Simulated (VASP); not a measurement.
# Na4AlO (P4/mmm) in VASP: single point with PBE

Aim: the single point of Na4AlO with PBE.

Program: VASP 6.6.1. These are calculated values, not measurements. Logs are shortened: lines on timing, memory, paths and dates and some standing lists are left out, and cuts for length are marked.

## (1) The cell of the first run

It takes space group P4/mmm (No. 123, tetragonal). The conventional cell has a = 4.455 Å, b = 4.455 Å, c = 7.583 Å, α = 90.00°, β = 90.00°, γ = 90.00°. Na (site symmetry mmm) has 2 O at 2.23 Å within 2.9 Å. Na (site symmetry 4mm) has 1 O at 2.27 Å and 5 Na at 3.04 to 3.18 Å within 3.2 Å. Al (site symmetry 4/mmm) has 16 Na at 3.50 to 4.40 Å and 4 Al at 4.45 Å within 4.6 Å. Within 2.9 Å of O (site symmetry 4/mmm) lie 6 Na at 2.23 to 2.27 Å.

## (2) Single point, PBE

Contents of INCAR:

```
PREC = Accurate ; ENCUT = 600
EDIFF = 1E-6 ; ISMEAR = 0
SIGMA = 0.2 ; LREAL = False
LASPH = True ; NELM = 120
ALGO = Normal ; ISIF = 2
LWAVE = False ; LCHARG = False
GGA = PE ; NBANDS = 28
GGA_COMPAT = False
```

Contents of KPOINTS:

```
Automatic mesh
0
Gamma
  4 4 3
```

Contents of POSCAR:

```
Na4AlO
1.0
    4.4545732296      0.0000000000      0.0000000000
    0.0000000000      4.4545732296      0.0000000000
    0.0000000000      0.0000000000      7.5834380135
Na Al O
4 1 1
Direct
    0.5000000000      0.0000000000      0.0000000000
    0.0000000000      0.5000000000      0.0000000000
    0.0000000000      0.0000000000      0.7003394219
    0.0000000000      0.0000000000      0.2996605781
    0.5000000000      0.5000000000      0.5000000000
    0.0000000000      0.0000000000      0.0000000000
```

Potentials or basis: VASP PAW PBE potentials, release 64 (Na_pv, Al, O).

The run is started by

```sh
$ cat potpaw_PBE.64/Na_pv/POTCAR potpaw_PBE.64/Al/POTCAR potpaw_PBE.64/O/POTCAR > POTCAR
$ mpirun -np 1 vasp_std > vasp.out
```

OUTCAR:

```text
PREC = Accurate
   ENCUT = 600
   EDIFF = 1E-6
   ISMEAR = 0
   LREAL = False
   LASPH = True
   NELM = 120
   ISIF = 2
   GGA = PE

 ion  position               nearest neighbor table
   1  0.500  0.000  0.000-   6 2.23   6 2.23
   2  0.000  0.500  0.000-   6 2.23   6 2.23
   3  0.000  0.000  0.700-   6 2.27
   4  0.000  0.000  0.300-   6 2.27
   5  0.500  0.500  0.500-
   6  0.000  0.000  0.000-   1 2.23   2 2.23   2 2.23   1 2.23   3 2.27   4 2.27

  LATTYP: Found a simple tetragonal cell.
 ALAT       =     4.4545732296
 C/A-ratio  =     1.7023938372

  Lattice vectors:

 A1 = (   4.4545732296,   0.0000000000,   0.0000000000)
 A2 = (   0.0000000000,   4.4545732296,   0.0000000000)
 A3 = (   0.0000000000,   0.0000000000,   7.5834380135)

Analysis of symmetry for initial positions (statically):
=====================================================================
 Subroutine PRICEL returns:
 Original cell was already a primitive cell.

 Routine SETGRP: Setting up the symmetry group for a
 simple tetragonal supercell.

 Subroutine GETGRP returns: Found 16 space group operations
 (whereof 16 operations were pure point group operations)
 out of a pool of 16 trial point group operations.

The static configuration has the point symmetry D_4h.

Analysis of symmetry for dynamics (positions and initial velocities):
=====================================================================
 Subroutine PRICEL returns:
 Original cell was already a primitive cell.

 Routine SETGRP: Setting up the symmetry group for a
 simple tetragonal supercell.

 Subroutine GETGRP returns: Found 16 space group operations
 (whereof 16 operations were pure point group operations)
 out of a pool of 16 trial point group operations.

The dynamic configuration has the point symmetry D_4h.

 Subroutine INISYM returns: Found 16 space group operations
 (whereof 16 operations are pure point group operations),
 and found     1 'primitive' translations

----------------------------------------------------------------------------------------

                                     Primitive cell

  volume of cell :     150.4798

  direct lattice vectors                    reciprocal lattice vectors
     4.454573230  0.000000000  0.000000000     0.224488396  0.000000000  0.000000000
     0.000000000  4.454573230  0.000000000     0.000000000  0.224488396  0.000000000
     0.000000000  0.000000000  7.583438014     0.000000000  0.000000000  0.131866312

  length of vectors
     4.454573230  4.454573230  7.583438014     0.224488396  0.224488396  0.131866312

  position of ions in fractional coordinates (direct lattice)
     0.500000000  0.000000000  0.000000000
     0.000000000  0.500000000  0.000000000
     0.000000000  0.000000000  0.700339422
     0.000000000  0.000000000  0.299660578
     0.500000000  0.500000000  0.500000000
     0.000000000  0.000000000  0.000000000

  ion indices of the primitive-cell ions
   primitive index   ion index
                 1           1
                 2           2
                 3           3
                 4           4
                 5           5
                 6           6

----------------------------------------------------------------------------------------

 KPOINTS: Automatic mesh

Automatic generation of k-mesh.
 Grid dimensions read from file:
 generate k-points for:    4    4    3

 Generating k-lattice:

  Cartesian coordinates                     Fractional coordinates (reciprocal lattice)
     0.056122099  0.000000000  0.000000000     0.250000000  0.000000000  0.000000000
     0.000000000  0.056122099  0.000000000     0.000000000  0.250000000  0.000000000
     0.000000000  0.000000000  0.043955437     0.000000000  0.000000000  0.333333333

  Length of vectors
     0.056122099  0.056122099  0.043955437

  Shift w.r.t. Gamma in fractional coordinates (k-lattice)
     0.000000000  0.000000000  0.000000000

 Subroutine IBZKPT returns following result:
 ===========================================

 Found     12 irreducible k-points:

 Following reciprocal coordinates:
            Coordinates               Weight
  0.000000  0.000000  0.000000      1.000000
  0.250000  0.000000  0.000000      4.000000
  0.500000  0.000000  0.000000      2.000000
  0.250000  0.250000  0.000000      4.000000
  0.500000  0.250000  0.000000      4.000000
  0.500000  0.500000  0.000000      1.000000
  0.000000  0.000000  0.333333      2.000000
  0.250000  0.000000  0.333333      8.000000
  0.500000  0.000000  0.333333      4.000000
  0.250000  0.250000  0.333333      8.000000
  0.500000  0.250000  0.333333      8.000000
  0.500000  0.500000  0.333333      2.000000
   k-points           NKPTS =     12   k-points in BZ     NKDIM =     12   number of bands    NBANDS=     28
   number of dos      NEDOS =    301   number of ions     NIONS =      6
   total plane-waves  NPLWV =  82944
   dimension x,y,z NGX =    36 NGY =   36 NGZ =   64
   dimension x,y,z NGXF=    72 NGYF=   72 NGZF=  128
   ions per type =               4   1   1
   NGX,Y,Z   is equivalent  to a cutoff of  13.44, 13.44, 14.03 a.u.
   NGXF,Y,Z  is equivalent  to a cutoff of  26.87, 26.87, 28.06 a.u.
 SYSTEM =  unknown system
   PREC   = accura    normal or accurate (medium, high low for compatibility)
   ISTART =      0    job   : 0-new  1-cont  2-samecut
   ICHARG =      2    charge: 1-file 2-atom 10-const
   ISPIN  =      1    spin polarized calculation?
   LNONCOLLINEAR =      F non collinear calculations
   LSORBIT =      F    spin-orbit coupling
   LASPH  =      T    aspherical Exc in radial PAW
   ENCUT  =  600.0 eV  44.10 Ry    6.64 a.u.   8.90  8.90 15.15*2*pi/ulx,y,z
   NELM   =    120;   NELMIN=  2; NELMDL= -5     # of ELM steps
   EDIFF  = 0.1E-05   stopping-criterion for ELM
   LREAL  =      F    real-space projection
   EDIFFG = 0.1E-04   stopping-criterion for IOM
   NSW    =      0    number of steps for IOM
   IBRION =     -1    ionic relax: 0-MD 1-quasi-New 2-CG
   NFREE  =      0    steps in history (QN), initial steepest desc. (CG)
   ISIF   =      2    stress and relaxation
   ISYM   =      2    0-nonsym 1-usesym 2-fastsym
   POTIM  = 0.5000    time-step for ionic-motion
   TEBEG  =    0.0;   TEEND  =   0.0 temperature during run
   PSTRESS=    0.0 pullay stress
   NELECT =      37.0000    total number of electrons
   NUPDOWN=      -1.0000    fix difference up-down
   EMIN   =  10.00;   EMAX   =-10.00  energy-range for DOS
   EFERMI =   0.00;   METHOD = LEGACY
   ISMEAR =     0;   SIGMA  =   0.20  broadening in eV -4-tet -1-fermi 0-gaus
   EFERMI_NEDOS =   21; number of points for ismear=-14 and -15
   IALGO  =     38    algorithm
   IMIX   =      4    mixing-type and parameters
     AMIX     =   0.40;   BMIX     =  1.00
     AMIX_MAG =   1.60;   BMIX_MAG =  1.00
  volume/ion in A,a.u.               =      25.08       169.25
  Fermi-wavevector in a.u.,A,eV,Ry     =   1.025611  1.938124 14.311665  1.051878
  Thomas-Fermi vector in A             =   2.159460
   LORBIT       =      0    0 simple, 1 ext, 2 COOP (PROOUT), +10 PAW based schemes
   GGA     = PE    functional components
   LHFCALC =     F    Hartree Fock is set to
   AEXX    =    0.0000 exact exchange contribution
   IVDW    =     0    specifies the selected vdW correction
   LEPSILON=     F    determine dielectric tensor
   LRPA    =     F    only Hartree local field effects (RPA)
 non-spin polarized calculation
 Gauss-broadening in eV      SIGMA  =   0.20
  energy-cutoff  :      600.00
  volume of cell :      150.48
 maximum number of plane-waves:      5060
 NGX is ok and might be reduce to    36

 number of electron      36.9999989 magnetization

 Free energy of the ion-electron system (eV)
  ---------------------------------------------------
  ext. energy  EPLUGINS =         0.00000000
  ---------------------------------------------------
  free energy    TOTEN  =       -16.23469197 eV

  energy without entropy =      -16.15229939  energy(sigma->0) =      -16.19349568

 E-fermi :   1.2009     XC(G=0):  -7.4345

 val. band max:        1.1588148509   @ k =   0.5000   0.0000   0.0000
 cond. band min:       1.2101551906   @ k =   0.0000   0.0000   0.0000
 fundamental gap:      0.0513403397
 Fermi energy:         1.2008835634

 k-point     1 :       0.0000    0.0000    0.0000
  band No.  band energies     occupation
      1     -22.9037      2.00000
      2     -22.9037      2.00000
      3     -22.8921      2.00000
      4     -22.8921      2.00000
      5     -22.8792      2.00000
      6     -22.8256      2.00000
[... 20 lines left out ...]
     27       7.6499      0.00000
     28       7.8040      0.00000

 k-point     2 :       0.2500    0.0000    0.0000
  band No.  band energies     occupation
      1     -22.9045      2.00000
      2     -22.9031      2.00000
      3     -22.8976      2.00000
      4     -22.8920      2.00000
      5     -22.8845      2.00000
      6     -22.8187      2.00000
[... 20 lines left out ...]
     27       7.7895      0.00000
     28       8.0137      0.00000

 k-point     3 :       0.5000    0.0000    0.0000
  band No.  band energies     occupation
      1     -22.9042      2.00000
      2     -22.9025      2.00000
      3     -22.9025      2.00000
      4     -22.8919      2.00000
      5     -22.8909      2.00000
      6     -22.8120      2.00000
[... 20 lines left out ...]
     27       7.5619      0.00000
     28       8.2769      0.00000

 k-point     4 :       0.2500    0.2500    0.0000
  band No.  band energies     occupation
      1     -22.9054      2.00000
      2     -22.9032      2.00000
      3     -22.8978      2.00000
      4     -22.8971      2.00000
      5     -22.8908      2.00000
      6     -22.8117      2.00000
[... 206 lines left out ...]
     27       7.7639      0.00000
     28       8.2902      0.00000

 k-point    11 :       0.5000    0.2500    0.3333
  band No.  band energies     occupation
      1     -22.9096      2.00000
      2     -22.9050      2.00000
      3     -22.8964      2.00000
      4     -22.8959      2.00000
      5     -22.8805      2.00000
      6     -22.8267      2.00000
[... 20 lines left out ...]
     27       7.8084      0.00000
     28       8.0155      0.00000

 k-point    12 :       0.5000    0.5000    0.3333
  band No.  band energies     occupation
      1     -22.9094      2.00000
      2     -22.9094      2.00000
      3     -22.8959      2.00000
      4     -22.8959      2.00000
      5     -22.8866      2.00000
      6     -22.8321      2.00000
[... 20 lines left out ...]
     27       6.3324      0.00000
     28       6.8800      0.00000

------------------------ aborting loop because EDIFF is reached ----------------------------------------

  FORCE on cell =-STRESS in cart. coord.  units (eV):
  Direction    XX          YY          ZZ          XY          YZ          ZX
  --------------------------------------------------------------------------------------
  -------------------------------------------------------------------------------------
  Total        0.0670375      0.0670375      0.6445514      0.0000000      0.0000000     -0.0000000
  in kB        0.7137563      0.7137563      6.8626178      0.0000000      0.0000000     -0.0000000
  external PRESSURE =       2.7633768 kB  Pullay stress =       0.0000000 kB

 VOLUME and BASIS-vectors are now :
 -----------------------------------------------------------------------------
  energy-cutoff  :      600.00
  volume of cell :      150.48
      direct lattice vectors                 reciprocal lattice vectors
     4.454573230  0.000000000  0.000000000     0.224488396  0.000000000  0.000000000
     0.000000000  4.454573230  0.000000000     0.000000000  0.224488396  0.000000000
     0.000000000  0.000000000  7.583438014     0.000000000  0.000000000  0.131866312

 POSITION                                       TOTAL-FORCE (eV/Angst)
 -----------------------------------------------------------------------------------
      2.22729      0.00000      0.00000         0.000000      0.000000      0.000000
      0.00000      2.22729      0.00000         0.000000      0.000000      0.000000
      0.00000      0.00000      5.31098         0.000000     -0.000000     -0.020596
      0.00000      0.00000      2.27246         0.000000     -0.000000      0.020596
      2.22729      2.22729      3.79172         0.000000      0.000000      0.000000
      0.00000      0.00000      0.00000         0.000000      0.000000      0.000000
 -----------------------------------------------------------------------------------
    total drift:                                0.000000      0.000000     -0.000000

  FREE ENERGIE OF THE ION-ELECTRON SYSTEM (eV)
  ---------------------------------------------------
  free  energy   TOTEN  =       -16.2346919745 eV

  energy  without entropy=      -16.1522993921  energy(sigma->0) =      -16.19349568
```

Wall time 70 s (1 thread of Intel Xeon (Emerald Rapids), shared host); peak memory 0.29 GiB.

Results:

| Quantity | Value |
| --- | --- |
| Free energy | -16.2347 eV |
| Pressure | 0.3 GPa |
| Largest force | 0.021 eV/Å |
| Band gap on the k mesh | zero (an odd number of electrons rules out a gap without spin polarisation) |

Forces in eV/Å, atoms in the order of the input:
```
Na   0.000  0.000  0.000
Na   0.000  0.000  0.000
Na   0.000  0.000 -0.021
Na   0.000  0.000  0.021
Al   0.000  0.000  0.000
O    0.000  0.000  0.000
```

The gap in the log of VASP goes by the Fermi energy; the results here count the filled bands.